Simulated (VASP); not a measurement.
The system is InSb.

```
CELL_PARAMETERS angstrom
0.00000 3.23910 3.23910
3.23910 0.00000 3.23910
3.23910 3.23910 0.00000
ATOMIC_POSITIONS crystal
In 0.00000 0.00000 0.00000
Sb 0.75000 0.75000 0.75000
```

- Program: VASP 6.6.1
- Task: relaxation of cell and atoms
- Functional: r2SCAN
- Potentials or basis: VASP PAW PBE potentials, release 64 (In_d, Sb)
- Cutoff: 600 eV
- k mesh: 10 × 10 × 10
- Occupations: fermi-dirac, width 0.1 eV
- Spin: no spin polarisation

At the start: pressure 1.7 GPa; volume 33.98 Å³/atom.

Question: Where does the relaxation end?

Answer: Over 3 steps the energy falls by 6.6 meV/atom and the volume is 35.24 Å³/atom (+3.7 %); space group F-43m (No. 216, to 0.1 Å) before and after.

Step by step:
| step | energy change (eV) | largest force (eV/Å) | pressure (GPa) | volume (Å³) |
| --- | --- | --- | --- | --- |
| 1 | 0.0000 | 0.0000 | 1.73 | 67.97 |
| 2 | -0.0107 | 0.0000 | -0.72 | 71.64 |
| 3 | -0.0132 | 0.0000 | 0.01 | 70.49 |

Final structure:
```yaml
crystal:
  lattice:
    - [0.00000, 3.27861, 3.27861]
    - [3.27861, 0.00000, 3.27861]
    - [3.27861, 3.27861, 0.00000]
  atoms:
    - { symbol: In, position: [0.00000, 0.00000, 0.00000] }
    - { symbol: Sb, position: [0.75000, 0.75000, 0.75000] }
```

Caveat: the PAW data sets were made with another functional, which shifts forces and pressure a little.

Time and hardware: the r2SCAN cell relaxation behind this (2 atoms in its input) took 6.7 min on one MPI rank of Intel Xeon Platinum 8488C (Sapphire Rapids). Command: `mpirun -np 1 vasp_std > vasp.out`. The host was shared, so the time is rough.
